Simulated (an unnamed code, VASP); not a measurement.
# One calculation of CrO2, two programs

```
CELL_PARAMETERS angstrom
4.42100 0.00000 0.00000
0.00000 4.42100 0.00000
0.00000 0.00000 2.91700
ATOMIC_POSITIONS crystal
Cr 0.00000 0.00000 0.00000
Cr 0.50000 0.50000 0.50000
O 0.30100 0.30100 0.00000
O 0.19900 0.80100 0.50000
O 0.69900 0.69900 0.00000
O 0.80100 0.19900 0.50000
```

Alike in both runs: task single point; functional PBE; k mesh 4 × 4 × 6; occupations gaussian, width 0.05 eV; collinear spin; Hubbard terms Cr d U = 6.0 eV.

|  | VASP | unnamed code |
| --- | --- | --- |
| version | VASP 6.6.1 | unnamed code |
| potentials or method | VASP PAW PBE potentials, release 64 (Cr_sv, O) | scalar-relativistic, plane waves, PAW |
| plane-wave cutoff (eV) | 700 | 420 |
| valence electrons in the cell | 52 | 52 |

```tsv
	VASP	unnamed code	unnamed code less VASP
gap on the k mesh at the Fermi level (eV)	none	none	-
pressure (GPa)	11.0	17.1	+6.08
traceless stress, the component that is largest in VASP (GPa)	3.42	2.33	-1.090
rms of the force components (eV/Å)	0.109	0.066	-0.0429
net moment per atom (μB)	0.67	0.67	0.000
size of the moment on the site where the two differ most (μB)	0.17	0.33	+0.167
```

Site moments also hang on the region over which each program counts them. The programs project onto different local orbitals, so the same U acts differently, and such runs can settle in different states. Atom by atom the forces differ by 0.175 eV/Å (rms over components). A gap of «none» marks a metal or a gap that the smearing closes. The unnamed code's warnings: filled band counts differ across k points.

Run times:

- unnamed code: 2.6 s of wall time on 4 threads of an Arm Neoverse V2, started by `dft run input.yaml --threads 4 --pin off --max-ram 6144MiB --backend cpu --events-out ev --progress --plain --runs-dir out`.

Each run was timed once on a host shared with other jobs, which can slow it. A time includes anything else that the run computed. The unnamed code was a development build.
